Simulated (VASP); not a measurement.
Input of a VASP 6.6.1 run:

POSCAR

```
SnO2
1.0
    4.5698078168      0.0000000000      0.0000000000
    0.0000000000      4.5698078168      0.0000000000
    0.0000000000      0.0000000000      3.4566103066
Sn O
2 4
Direct
    0.0000000000      0.0000000000      0.0000000000
    0.5000000000      0.5000000000      0.5000000000
    0.3058934984      0.3058934984      0.0000000000
    0.1941065016      0.8058934984      0.5000000000
    0.6941065016      0.6941065016      0.0000000000
    0.8058934984      0.1941065016      0.5000000000
```

Contents of INCAR.step1:

```
  ALGO = Normal
  EDIFF = 1E-4
  ENCUT = 520
  GGA = PE
  ISMEAR = 0
  LASPH = True
  LCHARG = False
  LREAL = False
  LWAVE = True
  NBANDS = 35
  NELM = 60
  PREC = Accurate
  SIGMA = 0.05
```

Contents of INCAR.step2:

```
  ALGO = Normal
  EDIFF = 1E-6
  ENCUT = 520
  ISIF = 2
  ISMEAR = 0
  ISTART = 1
  LASPH = True
  LCHARG = True
  LELF = True
  LMIXTAU = True
  LREAL = False
  LVHAR = True
  LWAVE = False
  METAGGA = R2SCAN
  NBANDS = 35
  NELM = 60
  PREC = Accurate
  SIGMA = 0.05
```

The input KPOINTS:

```
k-points
0
Gamma
  6 6 8
```

Potentials or basis: VASP PAW PBE potentials, release 64 (Sn_d, O).

Run with:

```bash
$ cat potpaw_PBE.64/Sn_d/POTCAR potpaw_PBE.64/O/POTCAR > POTCAR
$ cp INCAR.step1 INCAR
$ mpirun -np 1 vasp_std > vasp.out
$ cp INCAR.step2 INCAR
$ mpirun -np 1 vasp_std > vasp.out
```

What does it give for the pressure?

-0.2 GPa.

What does it give for the largest force?

0.468 eV/Å.

Predict the band gap on the k mesh.

1.60 eV.

Stress tensor (GPa, compression positive):
```
  7.92   0.00   0.00
  0.00   7.92   0.00
  0.00   0.00 -16.43
```

Caveat: the cell differs from its parent crystal (strain -0.040 along x and y, +0.080 along z); the stress differs along the axes, from -16 to 8 GPa; the PAW data sets were made with another functional, which shifts forces and pressure a little; spin-orbit coupling is left out, which moves the levels of the heavy elements.

Timing: the r2SCAN single point behind this (6 atoms in its input) needed 6.3 min of wall time on one MPI rank of Intel Xeon 6975P-C (Granite Rapids). The host was shared with other jobs, which can slow a run.
